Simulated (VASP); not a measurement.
SiGe3Pt:

```
CELL_PARAMETERS angstrom
4.26964 0.00000 0.00000
-2.13482 3.69762 0.00000
0.00000 0.00000 5.12443
ATOMIC_POSITIONS crystal
Si 0.00000 0.00000 0.50000
Ge 0.66667 0.33333 0.24892
Ge 0.66667 0.33333 0.75108
Ge 0.00000 0.00000 0.00000
Pt 0.33333 0.66667 0.00000
```

The cell was generated, and may not be a known phase.

| Property | Result |
| --- | --- |
| Program | VASP 6.6.1 |
| Task | relaxation of cell and atoms |
| Functional | PBE |
| Potentials or basis | VASP PAW PBE potentials, release 64 (Si, Ge_d, Pt) |
| Cutoff | 500 eV |
| k mesh | 4 × 4 × 3 |
| Occupations | gaussian, width 0.2 eV |
| Spin | no spin polarisation |

At the start: pressure 20.5 GPa; volume 16.18 Å³/atom.

Task: How do energy, volume and symmetry change on relaxing?

Result: Over 9 steps the energy falls by 220.6 meV/atom and the volume is 19.13 Å³/atom (+18.2 %); space group P-6m2 (No. 187, to 0.1 Å) before and after.

The path:
```csv
step,energy change (eV),largest force (eV/Å),pressure (GPa),volume (Å³)
1,0.0000,1.6321,20.54,80.90
2,-0.6303,0.0662,-8.50,107.62
3,-0.9469,0.3257,-1.27,96.06
4,-1.0655,0.2368,-0.31,95.44
5,-1.0940,0.2419,0.53,94.90
6,-1.0950,0.2497,0.78,94.76
7,-1.1014,0.1000,-0.43,96.05
8,-1.1014,0.1044,-0.40,96.02
9,-1.1032,0.0190,-0.09,95.65
```

Final structure:
```yaml
crystal:
  lattice:
    - [4.33366, 0.00000, 0.00000]
    - [-2.16683, 3.75306, 0.00000]
    - [0.00000, 0.00000, 5.88119]
  atoms:
    - { symbol: Si, position: [0.00000, 0.00000, 0.50000] }
    - { symbol: Ge, position: [0.66667, 0.33333, 0.26912] }
    - { symbol: Ge, position: [0.66667, 0.33333, 0.73088] }
    - { symbol: Ge, position: [0.00000, 0.00000, 0.00000] }
    - { symbol: Pt, position: [0.33333, 0.66667, 0.00000] }
```

Caveat: the k points lie up to 0.42 Å⁻¹ apart in the final cell, too coarse for converged energies and pressures of a metal; the volume moved by over 15 % at a fixed basis, so the end points are rough.

The PBE cell relaxation behind this (5 atoms in its input) needed 3.1 min of wall time on one MPI rank of Intel Xeon (Emerald Rapids). Command: `mpirun -np 1 vasp_std > vasp.out`. The host was shared with other jobs, which can slow a run.
